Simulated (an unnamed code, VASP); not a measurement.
Two plane-wave programs on Ca

```xyz
1
Lattice="0.0000 2.6353 2.6353 2.6353 0.0000 2.6353 2.6353 2.6353 0.0000" Properties=species:S:1:pos:R:3 pbc="T T T"
Ca    0.0000    0.0000    0.0000
```

Alike in both runs: task single point; functional LDA; k mesh 17 × 17 × 17; occupations fermi-dirac, width 0.1 eV; no spin polarisation.

|  | VASP | unnamed code |
| --- | --- | --- |
| version | VASP 6.6.1 | unnamed code |
| potentials or method | VASP PAW LDA potentials, release 64 (Ca_sv), cutoff 520 eV | plane waves (420 eV) with PAW, scalar-relativistic |
| valence electrons in the cell | 10 | 10 |

|  | VASP | unnamed code | unnamed code less VASP |
| --- | --- | --- | --- |
| pressure (GPa) | 0.8 | 0.8 | -0.01 |

LDA's correlation is that of Perdew and Zunger in VASP and of Perdew and Wang (1992) in the unnamed code.
